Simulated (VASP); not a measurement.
# Si2Sn (P-62m) in VASP: relaxation of cell and atoms with PBE

Aim: the relaxation of cell and atoms of Si2Sn with PBE.

Everything below comes from runs of VASP 6.6.1. Logs are shortened: lines on timing, memory, paths and dates and some standing lists are left out, and cuts for length are marked.

### 1 The cell of the first run

The structure is hexagonal, space group P-62m (No. 189). Conventional cell: a = 5.502 Å, b = 5.502 Å, c = 4.586 Å, α = 90.00°, β = 90.00°, γ = 120.00°. Si (site symmetry -62m) has 6 Si at 2.71 Å and 6 Sn at 3.18 Å within 3.6 Å. Within 3.3 Å of Si (site symmetry m2m) lie 4 Si at 2.49 to 2.71 Å and 4 Sn at 3.08 Å. Within 4.2 Å of Sn (site symmetry -6) lie 15 Si at 3.08 to 4.17 Å and 3 Sn at 3.18 Å.

### 2 Relaxation of cell and atoms, PBE

INCAR

```
PREC = Accurate
ENCUT = 600
EDIFF = 1E-7
ISMEAR = 0
SIGMA = 0.1
LREAL = F
LASPH = T
NELM = 60
ALGO = Normal
ISIF = 3
LWAVE = F
LCHARG = F
GGA = PE
IBRION = 2
NSW = 100
EDIFFG = -0.01
```

KPOINTS

```
Automatic mesh
0
Gamma
  12 12 8
```

POSCAR

```
Si2Sn
1.0
    5.5020774241      0.0000000000      0.0000000000
   -2.7510387121      4.7649388229      0.0000000000
    0.0000000000      0.0000000000      4.5855987247
Si Sn
4 2
Direct
    0.0000000000      0.0000000000      0.5000000000
    0.2610648136      0.2610648136      0.0000000000
    0.0000000000      0.7389351864      0.0000000000
    0.7389351864      0.0000000000      0.0000000000
    0.6666666667      0.3333333333      0.5000000000
    0.3333333333      0.6666666667      0.5000000000
```

Potentials or basis: VASP PAW PBE potentials, release 64 (Si, Sn_d).

Command:

```console
cat potpaw_PBE.64/Si/POTCAR potpaw_PBE.64/Sn_d/POTCAR > POTCAR
mpirun -np 1 vasp_std > vasp.out
```

OUTCAR:

```text
PREC = Accurate
   ENCUT = 600
   EDIFF = 1E-7
   ISMEAR = 0
   LREAL = F
   LASPH = T
   NELM = 60
   ISIF = 3
   GGA = PE
   IBRION = 2
   NSW = 100
   EDIFFG = -0.01

 ion  position               nearest neighbor table
   1  0.000  0.000  0.500-   4 2.71   4 2.71   2 2.71   2 2.71   3 2.71   3 2.71   6 3.18   5 3.18
                             5 3.18   6 3.18   5 3.18   6 3.18
   2  0.261  0.261  0.000-   4 2.49   3 2.49   1 2.71   1 2.71   5 3.08   5 3.08   6 3.08   6 3.08

   3  0.000  0.739  0.000-   4 2.49   2 2.49   1 2.71   1 2.71   6 3.08   6 3.08   5 3.08   5 3.08

   4  0.739  0.000  0.000-   2 2.49   3 2.49   1 2.71   1 2.71   5 3.08   5 3.08   6 3.08   6 3.08

   5  0.667  0.333  0.500-   4 3.08   4 3.08   3 3.08   3 3.08   2 3.08   2 3.08   6 3.18   1 3.18
                             6 3.18   1 3.18   1 3.18   6 3.18
   6  0.333  0.667  0.500-   3 3.08   3 3.08   4 3.08   4 3.08   2 3.08   2 3.08   5 3.18   1 3.18
                             5 3.18   1 3.18   1 3.18   5 3.18

  LATTYP: Found a hexagonal cell.
 ALAT       =     5.5020774241
 C/A-ratio  =     0.8334304248

  Lattice vectors:

 A1 = (   5.5020774241,   0.0000000000,   0.0000000000)
 A2 = (  -2.7510387121,   4.7649388229,   0.0000000000)
 A3 = (   0.0000000000,   0.0000000000,   4.5855987247)

Analysis of symmetry for initial positions (statically):
=====================================================================
 Subroutine PRICEL returns:
 Original cell was already a primitive cell.

 Routine SETGRP: Setting up the symmetry group for a
 hexagonal supercell.

 Subroutine GETGRP returns: Found 12 space group operations
 (whereof 12 operations were pure point group operations)
 out of a pool of 24 trial point group operations.

The static configuration has the point symmetry D_3h.

Analysis of symmetry for dynamics (positions and initial velocities):
=====================================================================
 Subroutine PRICEL returns:
 Original cell was already a primitive cell.

 Routine SETGRP: Setting up the symmetry group for a
 hexagonal supercell.

 Subroutine GETGRP returns: Found 12 space group operations
 (whereof 12 operations were pure point group operations)
 out of a pool of 24 trial point group operations.

The dynamic configuration has the point symmetry D_3h.

 Subroutine INISYM returns: Found 12 space group operations
 (whereof 12 operations are pure point group operations),
 and found     1 'primitive' translations

----------------------------------------------------------------------------------------

                                     Primitive cell

  volume of cell :     120.2209

  direct lattice vectors                    reciprocal lattice vectors
     5.502077424  0.000000000  0.000000000     0.181749533  0.104933142  0.000000000
    -2.751038712  4.764938823  0.000000000     0.000000000  0.209866283  0.000000000
     0.000000000  0.000000000  4.585598725     0.000000000  0.000000000  0.218074031

  length of vectors
     5.502077424  5.502077424  4.585598725     0.209866283  0.209866283  0.218074031

  position of ions in fractional coordinates (direct lattice)
     0.000000000  0.000000000  0.500000000
     0.261064814  0.261064814  0.000000000
     1.000000000  0.738935186  0.000000000
     0.738935186  0.000000000  0.000000000
     0.666666667  0.333333333  0.500000000
     0.333333333  0.666666667  0.500000000

  ion indices of the primitive-cell ions
   primitive index   ion index
                 1           1
                 2           2
                 3           3
                 4           4
                 5           5
                 6           6

----------------------------------------------------------------------------------------

 KPOINTS: Automatic mesh

Automatic generation of k-mesh.
 Grid dimensions read from file:
 generate k-points for:   12   12    8

 Generating k-lattice:

  Cartesian coordinates                     Fractional coordinates (reciprocal lattice)
     0.015145794  0.008744428  0.000000000     0.083333333  0.000000000  0.000000000
     0.000000000  0.017488857  0.000000000     0.000000000  0.083333333  0.000000000
     0.000000000  0.000000000  0.027259254     0.000000000  0.000000000  0.125000000

  Length of vectors
     0.017488857  0.017488857  0.027259254

  Shift w.r.t. Gamma in fractional coordinates (k-lattice)
     0.000000000  0.000000000  0.000000000

 Subroutine IBZKPT returns following result:
 ===========================================

 Found     95 irreducible k-points:

 Following reciprocal coordinates:
            Coordinates               Weight
  0.000000  0.000000  0.000000      1.000000
  0.083333  0.000000  0.000000      6.000000
  0.166667  0.000000  0.000000      6.000000
  0.250000  0.000000  0.000000      6.000000
  0.333333  0.000000  0.000000      6.000000
  0.416667  0.000000  0.000000      6.000000
[... 16 lines left out ...]
  0.250000  0.000000  0.125000     12.000000
  0.333333  0.000000  0.125000     12.000000
 [... further k-points ...]
   k-points           NKPTS =     95   k-points in BZ     NKDIM =     95   number of bands    NBANDS=     26
   number of dos      NEDOS =    301   number of ions     NIONS =      6
   total plane-waves  NPLWV =  92160
   dimension x,y,z NGX =    48 NGY =   48 NGZ =   40
   dimension x,y,z NGXF=    96 NGYF=   96 NGZF=   80
   ions per type =               4   2
   NGX,Y,Z   is equivalent  to a cutoff of  14.50, 14.50, 14.50 a.u.
   NGXF,Y,Z  is equivalent  to a cutoff of  29.01, 29.01, 29.00 a.u.
 SYSTEM =  unknown system
   PREC   = accura    normal or accurate (medium, high low for compatibility)
   ISTART =      0    job   : 0-new  1-cont  2-samecut
   ICHARG =      2    charge: 1-file 2-atom 10-const
   ISPIN  =      1    spin polarized calculation?
   LNONCOLLINEAR =      F non collinear calculations
   LSORBIT =      F    spin-orbit coupling
   LASPH  =      T    aspherical Exc in radial PAW
   ENCUT  =  600.0 eV  44.10 Ry    6.64 a.u.  10.99 10.99  9.16*2*pi/ulx,y,z
   NELM   =     60;   NELMIN=  2; NELMDL= -5     # of ELM steps
   EDIFF  = 0.1E-06   stopping-criterion for ELM
   LREAL  =      F    real-space projection
   EDIFFG = -.1E-01   stopping-criterion for IOM
   NSW    =    100    number of steps for IOM
   IBRION =      2    ionic relax: 0-MD 1-quasi-New 2-CG
   NFREE  =      1    steps in history (QN), initial steepest desc. (CG)
   ISIF   =      3    stress and relaxation
   ISYM   =      2    0-nonsym 1-usesym 2-fastsym
   POTIM  = 0.5000    time-step for ionic-motion
   TEBEG  =    0.0;   TEEND  =   0.0 temperature during run
   PSTRESS=    0.0 pullay stress
   NELECT =      44.0000    total number of electrons
   NUPDOWN=      -1.0000    fix difference up-down
   EMIN   =  10.00;   EMAX   =-10.00  energy-range for DOS
   EFERMI =   0.00;   METHOD = LEGACY
   ISMEAR =     0;   SIGMA  =   0.10  broadening in eV -4-tet -1-fermi 0-gaus
   EFERMI_NEDOS =   21; number of points for ismear=-14 and -15
   IALGO  =     38    algorithm
   IMIX   =      4    mixing-type and parameters
     AMIX     =   0.40;   BMIX     =  1.00
     AMIX_MAG =   1.60;   BMIX_MAG =  1.00
  volume/ion in A,a.u.               =      20.04       135.22
  Fermi-wavevector in a.u.,A,eV,Ry     =   1.171024  2.212914 18.657623  1.371297
  Thomas-Fermi vector in A             =   2.307474
   LORBIT       =      0    0 simple, 1 ext, 2 COOP (PROOUT), +10 PAW based schemes
   GGA     = PE    functional components
   LHFCALC =     F    Hartree Fock is set to
   AEXX    =    0.0000 exact exchange contribution
   IVDW    =     0    specifies the selected vdW correction
   LEPSILON=     F    determine dielectric tensor
   LRPA    =     F    only Hartree local field effects (RPA)
 conjugate gradient relaxation of ions
 non-spin polarized calculation
 Gauss-broadening in eV      SIGMA  =   0.10
  energy-cutoff  :      600.00
  volume of cell :      120.22
 maximum number of plane-waves:      4044
 NGX is ok and might be reduce to    48

--------------------------------------- Ionic step        1  -------------------------------------------

 number of electron      43.9999999 magnetization

 Free energy of the ion-electron system (eV)
  ---------------------------------------------------
  ext. energy  EPLUGINS =         0.00000000
  ---------------------------------------------------
  free energy    TOTEN  =       -26.38514520 eV

  energy without entropy =      -26.37436075  energy(sigma->0) =      -26.37975298

------------------------ aborting loop because EDIFF is reached ----------------------------------------

  FORCE on cell =-STRESS in cart. coord.  units (eV):
  Direction    XX          YY          ZZ          XY          YZ          ZX
  --------------------------------------------------------------------------------------
  -------------------------------------------------------------------------------------
  Total        1.4873235      1.4873235     -2.3740788     -0.0000000      0.0000000     -0.0000000
  in kB       19.8214739     19.8214739    -31.6392105     -0.0000000      0.0000000     -0.0000000
  external PRESSURE =       2.6679124 kB  Pullay stress =       0.0000000 kB
[... 305 lines left out ...]
  energy  without entropy=      -26.4759561905  energy(sigma->0) =      -26.48224776

--------------------------------------- Ionic step        9  -------------------------------------------

 number of electron      44.0000004 magnetization

 Free energy of the ion-electron system (eV)
  ---------------------------------------------------
  ext. energy  EPLUGINS =         0.00000000
  ---------------------------------------------------
  free energy    TOTEN  =       -26.48856028 eV

  energy without entropy =      -26.47591286  energy(sigma->0) =      -26.48223657

 E-fermi :   7.8390     XC(G=0): -10.3679

 val. band max:        7.8200870179   @ k =   0.2500   0.1667   0.2500
 cond. band min:       7.8485139952   @ k =   0.2500   0.0833   0.1250
 fundamental gap:      0.0284269773
 Fermi energy:         7.8390483746

 k-point     1 :       0.0000    0.0000    0.0000
  band No.  band energies     occupation
      1     -13.7176      2.00000
      2     -13.7176      2.00000
      3     -13.7017      2.00000
      4     -13.6844      2.00000
      5     -13.6844      2.00000
      6     -13.6639      2.00000
[... 685 lines left out ...]
     25       9.2551      0.00000
     26       9.9247      0.00000

 [... further k-points ...]

------------------------ aborting loop because EDIFF is reached ----------------------------------------

  FORCE on cell =-STRESS in cart. coord.  units (eV):
  Direction    XX          YY          ZZ          XY          YZ          ZX
  --------------------------------------------------------------------------------------
  -------------------------------------------------------------------------------------
  Total       -0.0027546     -0.0027546     -0.0028521      0.0000000      0.0000000      0.0000000
  in kB       -0.0357895     -0.0357895     -0.0370566      0.0000000      0.0000000      0.0000000
  external PRESSURE =      -0.0362119 kB  Pullay stress =       0.0000000 kB
[... 21 lines left out ...]
  FREE ENERGIE OF THE ION-ELECTRON SYSTEM (eV)
  ---------------------------------------------------
  free  energy   TOTEN  =       -26.4885602835 eV

  energy  without entropy=      -26.4759128624  energy(sigma->0) =      -26.48223657

 reached required accuracy - stopping structural energy minimisation
```

It took 16 min on 1 thread of Intel Xeon 6975P-C (Granite Rapids), shared host; peak memory 0.54 GiB.

Results:

| Quantity | Value |
| --- | --- |
| Free energy | -26.4886 eV |
| Relaxed volume | 20.55 Å³/atom |
| Relaxed cell | a = 5.692 Å, b = 5.692 Å, c = 4.395 Å, α = 90.00°, β = 90.00°, γ = 120.00° |
| Space group after relaxing (to 0.1 Å) | P-62m (No. 189) |
| Energy gained by relaxing | 17.2 meV/atom |
| Ionic steps | 9 |
| Pressure after relaxing | 0.0 GPa |
| Band gap on the k mesh | zero (bands 22 and 23 overlap by 2.80 eV) |

The path:
| step | energy change (eV) | largest force (eV/Å) | pressure (GPa) | volume (Å³) |
| --- | --- | --- | --- | --- |
| 1 | 0.0000 | 0.0625 | 0.27 | 120.22 |
| 2 | -0.0556 | 0.2391 | 0.07 | 120.76 |
| 3 | -0.0670 | 0.3900 | -0.04 | 121.09 |
| 4 | -0.0880 | 0.2438 | 0.36 | 121.15 |
| 5 | -0.0968 | 0.0635 | 0.82 | 121.20 |
| 6 | -0.1030 | 0.0327 | -0.23 | 123.74 |
| 7 | -0.1032 | 0.0375 | -0.09 | 123.36 |
| 8 | -0.1034 | 0.0134 | 0.02 | 123.30 |
| 9 | -0.1034 | 0.0006 | 0.00 | 123.31 |

Final structure:
```
CELL_PARAMETERS angstrom
5.69188 0.00000 0.00000
-2.84594 4.92931 0.00000
0.00000 0.00000 4.39506
ATOMIC_POSITIONS crystal
Si 0.00000 0.00000 0.50000
Si 0.25214 0.25214 0.00000
Si 0.00000 0.74786 0.00000
Si 0.74786 0.00000 0.00000
Sn 0.66667 0.33333 0.50000
Sn 0.33333 0.66667 0.50000
```

Levels at points of the mesh, in eV from the Fermi level:
```tsv
k point	band 18	band 19	band 20	band 21	band 22	band 23	band 24	band 25	band 26
(0.00, 0.00, 0.00)	-4.09	-4.09	-0.04	0.13	0.52	0.52	1.03	1.03	2.21
(0.50, 0.00, 0.00)	-2.29	-2.00	-1.19	-0.45	-0.41	-0.25	-0.05	0.74	1.32
(0.00, 0.00, 0.50)	-3.86	-3.86	-2.20	-2.20	-2.09	-2.09	-1.93	3.86	3.99
(0.50, 0.00, 0.50)	-4.28	-0.96	-0.55	-0.22	0.37	0.49	1.48	1.72	2.52
```

Caveat: spin-orbit coupling is left out, which moves the levels of the heavy elements.

The gap in the log of VASP goes by the Fermi energy; the results here count the filled bands.